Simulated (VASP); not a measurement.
# RuSe in VASP: a series of runs, part 2 of 2

VASP 6.6.1. The steps go on from the part before.

## 3. Single point, PBE (16.30 Å³/atom)

This run uses another cell than the first one, of 16.30 Å³/atom.

INCAR

```
PREC = Accurate
ENCUT = 500
EDIFF = 1E-6
ISMEAR = 0
SIGMA = 0.05
LREAL = F
LASPH = T
NELM = 120
ALGO = Normal
ISIF = 2
LWAVE = F
LCHARG = T
GGA = PE
LELF = T
LVHAR = T
NBANDS = 17
GGA_COMPAT = F
```

KPOINTS

```
regular mesh
0
Gamma
  12 12 12
```

POSCAR

```
RuSe
1.0
    0.0000000000      2.5356672321      2.5356672321
    2.5356672321      0.0000000000      2.5356672321
    2.5356672321      2.5356672321      0.0000000000
Ru Se
1 1
Direct
    0.5000000000      0.5000000000      0.5000000000
    0.0000000000      0.0000000000      0.0000000000
```

Potentials or basis: VASP PAW PBE potentials, release 64 (Ru_pv, Se).

Launch:

```bash
cat potpaw_PBE.64/Ru_pv/POTCAR potpaw_PBE.64/Se/POTCAR > POTCAR
mpirun -np 1 vasp_std > vasp.out
```

OUTCAR:

```text
PREC = Accurate
   ENCUT = 500
   EDIFF = 1E-6
   ISMEAR = 0
   LREAL = F
   LASPH = T
   NELM = 120
   ISIF = 2
   GGA = PE

 ion  position               nearest neighbor table
   1  0.500  0.500  0.500-   2 2.54   2 2.54   2 2.54   2 2.54   2 2.54   2 2.54
   2  0.000  0.000  0.000-   1 2.54   1 2.54   1 2.54   1 2.54   1 2.54   1 2.54

  LATTYP: Found a face centered cubic cell.
 ALAT       =     5.0713344642

  Lattice vectors:

 A1 = (   0.0000000000,   2.5356672321,   2.5356672321)
 A2 = (   2.5356672321,   0.0000000000,   2.5356672321)
 A3 = (   2.5356672321,   2.5356672321,   0.0000000000)

Analysis of symmetry for initial positions (statically):
=====================================================================
 Subroutine PRICEL returns:
 Original cell was already a primitive cell.

 Routine SETGRP: Setting up the symmetry group for a
 face centered cubic supercell.

 Subroutine GETGRP returns: Found 48 space group operations
 (whereof 48 operations were pure point group operations)
 out of a pool of 48 trial point group operations.

The static configuration has the point symmetry O_h .

Analysis of symmetry for dynamics (positions and initial velocities):
=====================================================================
 Subroutine PRICEL returns:
 Original cell was already a primitive cell.

 Routine SETGRP: Setting up the symmetry group for a
 face centered cubic supercell.

 Subroutine GETGRP returns: Found 48 space group operations
 (whereof 48 operations were pure point group operations)
 out of a pool of 48 trial point group operations.

The dynamic configuration has the point symmetry O_h .

 Subroutine INISYM returns: Found 48 space group operations
 (whereof 48 operations are pure point group operations),
 and found     1 'primitive' translations

----------------------------------------------------------------------------------------

                                     Primitive cell

  volume of cell :      32.6067

  direct lattice vectors                    reciprocal lattice vectors
     0.000000000  2.535667232  2.535667232    -0.197186758  0.197186758  0.197186758
     2.535667232  0.000000000  2.535667232     0.197186758 -0.197186758  0.197186758
     2.535667232  2.535667232  0.000000000     0.197186758  0.197186758 -0.197186758

  length of vectors
     3.585974989  3.585974989  3.585974989     0.341537483  0.341537483  0.341537483

  position of ions in fractional coordinates (direct lattice)
     0.500000000  0.500000000  0.500000000
     0.000000000  0.000000000  0.000000000

  ion indices of the primitive-cell ions
   primitive index   ion index
                 1           1
                 2           2

----------------------------------------------------------------------------------------

 KPOINTS: regular mesh

Automatic generation of k-mesh.
 Grid dimensions read from file:
 generate k-points for:   12   12   12

 Generating k-lattice:

  Cartesian coordinates                     Fractional coordinates (reciprocal lattice)
    -0.016432230  0.016432230  0.016432230     0.083333333  0.000000000  0.000000000
     0.016432230 -0.016432230  0.016432230     0.000000000  0.083333333  0.000000000
     0.016432230  0.016432230 -0.016432230     0.000000000  0.000000000  0.083333333

  Length of vectors
     0.028461457  0.028461457  0.028461457

  Shift w.r.t. Gamma in fractional coordinates (k-lattice)
     0.000000000  0.000000000  0.000000000

 Subroutine IBZKPT returns following result:
 ===========================================

 Found     72 irreducible k-points:

 Following reciprocal coordinates:
            Coordinates               Weight
  0.000000  0.000000  0.000000      1.000000
  0.083333  0.000000  0.000000      8.000000
  0.166667  0.000000  0.000000      8.000000
  0.250000  0.000000  0.000000      8.000000
  0.333333  0.000000  0.000000      8.000000
  0.416667  0.000000  0.000000      8.000000
[... 16 lines left out ...]
  0.500000  0.166667  0.000000     24.000000
 -0.416667  0.166667  0.000000     24.000000
 [... further k-points ...]
   k-points           NKPTS =     72   k-points in BZ     NKDIM =     72   number of bands    NBANDS=     17
   number of dos      NEDOS =    301   number of ions     NIONS =      2
   total plane-waves  NPLWV =  21952
   dimension x,y,z NGX =    28 NGY =   28 NGZ =   28
   dimension x,y,z NGXF=    56 NGYF=   56 NGZF=   56
   ions per type =               1   1
   NGX,Y,Z   is equivalent  to a cutoff of  12.98, 12.98, 12.98 a.u.
   NGXF,Y,Z  is equivalent  to a cutoff of  25.96, 25.96, 25.96 a.u.
 SYSTEM =  unknown system
   PREC   = accura    normal or accurate (medium, high low for compatibility)
   ISTART =      0    job   : 0-new  1-cont  2-samecut
   ICHARG =      2    charge: 1-file 2-atom 10-const
   ISPIN  =      1    spin polarized calculation?
   LNONCOLLINEAR =      F non collinear calculations
   LSORBIT =      F    spin-orbit coupling
   LASPH  =      T    aspherical Exc in radial PAW
   ENCUT  =  500.0 eV  36.75 Ry    6.06 a.u.   6.54  6.54  6.54*2*pi/ulx,y,z
   NELM   =    120;   NELMIN=  2; NELMDL= -5     # of ELM steps
   EDIFF  = 0.1E-05   stopping-criterion for ELM
   LREAL  =      F    real-space projection
   EDIFFG = 0.1E-04   stopping-criterion for IOM
   NSW    =      0    number of steps for IOM
   IBRION =     -1    ionic relax: 0-MD 1-quasi-New 2-CG
   NFREE  =      0    steps in history (QN), initial steepest desc. (CG)
   ISIF   =      2    stress and relaxation
   ISYM   =      2    0-nonsym 1-usesym 2-fastsym
   POTIM  = 0.5000    time-step for ionic-motion
   TEBEG  =    0.0;   TEEND  =   0.0 temperature during run
   PSTRESS=    0.0 pullay stress
   NELECT =      20.0000    total number of electrons
   NUPDOWN=      -1.0000    fix difference up-down
   EMIN   =  10.00;   EMAX   =-10.00  energy-range for DOS
   EFERMI =   0.00;   METHOD = LEGACY
   ISMEAR =     0;   SIGMA  =   0.05  broadening in eV -4-tet -1-fermi 0-gaus
   EFERMI_NEDOS =   21; number of points for ismear=-14 and -15
   IALGO  =     38    algorithm
   IMIX   =      4    mixing-type and parameters
     AMIX     =   0.40;   BMIX     =  1.00
     AMIX_MAG =   1.60;   BMIX_MAG =  1.00
  volume/ion in A,a.u.               =      16.30       110.02
  Fermi-wavevector in a.u.,A,eV,Ry     =   1.390964  2.628541 26.324294  1.934781
  Thomas-Fermi vector in A             =   2.514849
   LORBIT       =      0    0 simple, 1 ext, 2 COOP (PROOUT), +10 PAW based schemes
   GGA     = PE    functional components
   LHFCALC =     F    Hartree Fock is set to
   AEXX    =    0.0000 exact exchange contribution
   IVDW    =     0    specifies the selected vdW correction
   LEPSILON=     F    determine dielectric tensor
   LRPA    =     F    only Hartree local field effects (RPA)
 non-spin polarized calculation
 Gauss-broadening in eV      SIGMA  =   0.05
  energy-cutoff  :      500.00
  volume of cell :       32.61
 maximum number of plane-waves:       869
 NGX is ok and might be reduce to    28

 number of electron      20.0000005 magnetization

 Free energy of the ion-electron system (eV)
  ---------------------------------------------------
  ext. energy  EPLUGINS =         0.00000000
  ---------------------------------------------------
  free energy    TOTEN  =       -11.73232235 eV

  energy without entropy =      -11.72768013  energy(sigma->0) =      -11.73000124

 E-fermi :   9.1273     XC(G=0): -12.1251

 val. band max:        9.1210394889   @ k =   0.4167   0.3333   0.0000
 cond. band min:       9.1299952599   @ k =  -0.4167   0.4167   0.0000
 fundamental gap:      0.0089557710
 Fermi energy:         9.1272577624

 k-point     1 :       0.0000    0.0000    0.0000
  band No.  band energies     occupation
      1     -32.9723      2.00000
      2     -32.9723      2.00000
      3     -32.9723      2.00000
      4      -6.5890      2.00000
      5       6.9631      2.00000
      6       6.9631      2.00000
[... 9 lines left out ...]
     16      21.4169      0.00000
     17      21.4169      0.00000

 k-point     2 :       0.0833    0.0000    0.0000
  band No.  band energies     occupation
      1     -32.9764      2.00000
      2     -32.9727      2.00000
      3     -32.9727      2.00000
      4      -6.4984      2.00000
      5       6.3313      2.00000
      6       6.3432      2.00000
[... 9 lines left out ...]
     16      21.1824      0.00000
     17      21.2343      0.00000
[... 421 lines left out ...]
 k-point    24 :      -0.4167    0.1667    0.0000
  band No.  band energies     occupation
      1     -33.0273      2.00000
      2     -32.9891      2.00000
      3     -32.9804      2.00000
      4      -4.8440      2.00000
      5       1.9168      2.00000
      6       3.8197      2.00000
[... 9 lines left out ...]
     16      20.1579      0.00000
     17      21.3832      0.00000

 [... further k-points ...]
[... 5 lines left out ...]
  --------------------------------------------------------------------------------------
  -------------------------------------------------------------------------------------
  Total        1.3816500      1.3816500      1.3816500     -0.0000000     -0.0000000      0.0000000
  in kB       67.8893833     67.8893833     67.8893833     -0.0000000     -0.0000000      0.0000000
  external PRESSURE =      67.8893833 kB  Pullay stress =       0.0000000 kB

 VOLUME and BASIS-vectors are now :
 -----------------------------------------------------------------------------
  energy-cutoff  :      500.00
  volume of cell :       32.61
      direct lattice vectors                 reciprocal lattice vectors
     0.000000000  2.535667232  2.535667232    -0.197186758  0.197186758  0.197186758
     2.535667232  0.000000000  2.535667232     0.197186758 -0.197186758  0.197186758
     2.535667232  2.535667232  0.000000000     0.197186758  0.197186758 -0.197186758

 POSITION                                       TOTAL-FORCE (eV/Angst)
 -----------------------------------------------------------------------------------
      2.53567      2.53567      2.53567         0.000000      0.000000      0.000000
      0.00000      0.00000      0.00000         0.000000      0.000000      0.000000
 -----------------------------------------------------------------------------------
    total drift:                                0.000000      0.000000      0.000000

  FREE ENERGIE OF THE ION-ELECTRON SYSTEM (eV)
  ---------------------------------------------------
  free  energy   TOTEN  =       -11.7323223542 eV

  energy  without entropy=      -11.7276801288  energy(sigma->0) =      -11.73000124
```

OSZICAR:

```text
N       E                     dE             d eps       ncg     rms          rms(c)
DAV:   1     0.148247485248E+03    0.14825E+03   -0.11815E+04  2448   0.114E+03
DAV:   2    -0.850387648385E+01   -0.15675E+03   -0.15251E+03  2909   0.317E+02
DAV:   3    -0.118565635998E+02   -0.33527E+01   -0.33111E+01  2872   0.465E+01
DAV:   4    -0.118770204722E+02   -0.20457E-01   -0.20444E-01  3266   0.358E+00
DAV:   5    -0.118772576017E+02   -0.23713E-03   -0.23665E-03  2984   0.345E-01    0.116E+01
DAV:   6    -0.117500676847E+02    0.12719E+00   -0.52329E-01  2643   0.728E+00    0.572E+00
DAV:   7    -0.117355104668E+02    0.14557E-01   -0.83349E-02  2727   0.304E+00    0.364E+00
DAV:   8    -0.117324627804E+02    0.30477E-02   -0.29190E-02  2779   0.153E+00    0.269E-01
DAV:   9    -0.117323298756E+02    0.13290E-03   -0.17605E-03  3004   0.308E-01    0.399E-02
DAV:  10    -0.117323220952E+02    0.77804E-05   -0.45348E-05  3135   0.596E-02    0.233E-02
DAV:  11    -0.117323223542E+02   -0.25908E-06   -0.56186E-06  2969   0.215E-02
   1 F= -.11732322E+02 E0= -.11730001E+02  d E =-.464223E-02
```

stdout:

```text
POSCAR found type information on POSCAR RuSe
 POSCAR found :  2 types and       2 ions
 scaLAPACK will be used
 LDA part: xc-table for (Slater+PW92), standard interpolation
 POSCAR, INCAR and KPOINTS ok, starting setup
 FFT: planning ... GRIDC
 FFT: planning ... GRID_SOFT
 FFT: planning ... GRID
 WAVECAR not read
 entering main loop
```

It took 45 s on 1 thread of Intel Xeon 8481C, shared host; peak memory 0.18 GiB.

What came out:

```
Free energy            : -11.7323 eV
Pressure               : 6.8 GPa
Band gap on the k mesh : zero (bands 10 and 11 overlap by 1.54 eV)
```

Levels at points of the mesh, in eV from the Fermi level:
| k point | band 7 | band 8 | band 9 | band 10 | band 11 | band 12 | band 13 | band 14 |
| --- | --- | --- | --- | --- | --- | --- | --- | --- |
| (0.00, 0.00, 0.00) | -2.16 | -2.00 | -2.00 | -1.37 | -1.37 | -1.37 | 4.04 | 9.61 |
| (0.50, 0.00, 0.00) | -5.27 | -0.69 | -0.69 | 0.05 | 3.60 | 4.40 | 4.40 | 7.09 |
| (0.50, 0.50, 0.00) | -3.21 | -3.21 | -1.32 | -0.21 | -0.21 | 0.73 | 3.04 | 9.35 |

Caveat: the cell stands under pressure.

## 4. Single point, PBE

This run uses another cell than the first one, of 17.15 Å³/atom.

INCAR

```
PREC     = Accurate       # precision mode
ENCUT    = 500            # plane-wave cutoff, eV
EDIFF    = 1E-6           # SCF threshold, eV
ISMEAR   = 0              # smearing method
SIGMA    = 0.05           # smearing width, eV
LREAL    = F              # projectors in reciprocal space
LASPH    = T              # aspherical terms in the spheres
NELM     = 120            # most SCF steps
ALGO     = Normal         # electronic algorithm
ISIF     = 2              # what is computed and relaxed
LWAVE    = F              # write WAVECAR
LCHARG   = F              # write CHGCAR
GGA      = PE             # functional
NBANDS   = 17             # bands
GGA_COMPAT= F
```

KPOINTS is that of step 3.

POSCAR

```
RuSe
1.0
    0.0000000000      2.5961107837      2.5704067165
    2.5704067165      0.0000000000      2.5704067165
    2.5704067165      2.5961107837      0.0000000000
Ru Se
1 1
Direct
    0.5000000000      0.5000000000      0.5000000000
    0.0000000000      0.0000000000      0.0000000000
```

Launch:

```bash
cat potpaw_PBE.64/Ru_pv/POTCAR potpaw_PBE.64/Se/POTCAR > POTCAR
mpirun -np 1 vasp_std > vasp.out
```

It took 64 s on 1 thread of Intel Xeon 8481C, shared host; peak memory 0.23 GiB.

It converged, with:

- Free energy: -11.7595 eV
- Pressure: -1.1 GPa
- Band gap on the k mesh: zero (bands 10 and 11 overlap by 1.54 eV)

Stress tensor (GPa, compression positive):
```
-0.60  0.00  0.00
 0.00 -2.14  0.00
 0.00  0.00 -0.60
```

Levels at points of the mesh, in eV from the Fermi level:
| k point | band 7 | band 8 | band 9 | band 10 | band 11 | band 12 | band 13 | band 14 |
| --- | --- | --- | --- | --- | --- | --- | --- | --- |
| (0.00, 0.00, 0.00) | -1.93 | -1.83 | -1.83 | -1.36 | -1.36 | -1.35 | 3.61 | 9.70 |
| (0.50, 0.00, 0.00) | -4.96 | -0.62 | -0.61 | 0.05 | 3.61 | 4.01 | 4.13 | 6.95 |
| (0.50, 0.50, 0.00) | -3.13 | -3.08 | -1.20 | -0.19 | -0.18 | 0.62 | 2.82 | 9.05 |
| (0.50, 0.00, 0.50) | -3.05 | -3.05 | -1.24 | -0.18 | -0.18 | 0.60 | 2.87 | 9.14 |

## 5. Summary

```tsv
cell	gap on the mesh (eV)	pressure (GPa)
a = 3.635 Å, angles 60.0°, 2 atoms, atomic positions A	none	0.9
a = 3.586 Å, angles 60.0°, 2 atoms, atomic positions B	none	6.8
a = 3.653, b = 3.635 Å, angles 60.2, 59.7, 60.2°, 2 atoms, atomic positions B	none	-1.1
```

Alike in all rows: task single point; level PBE; potentials or basis VASP PAW PBE potentials, release 64 (Ru_pv, Se); no spin polarisation; k mesh 12 × 12 × 12; cutoff (eV) 500; smearing gaussian 0.05 eV.

Caveats: the cell stands under pressure (at least some runs).

Total energies depend on the potentials used, so only differences within one code and one set of settings carry meaning.
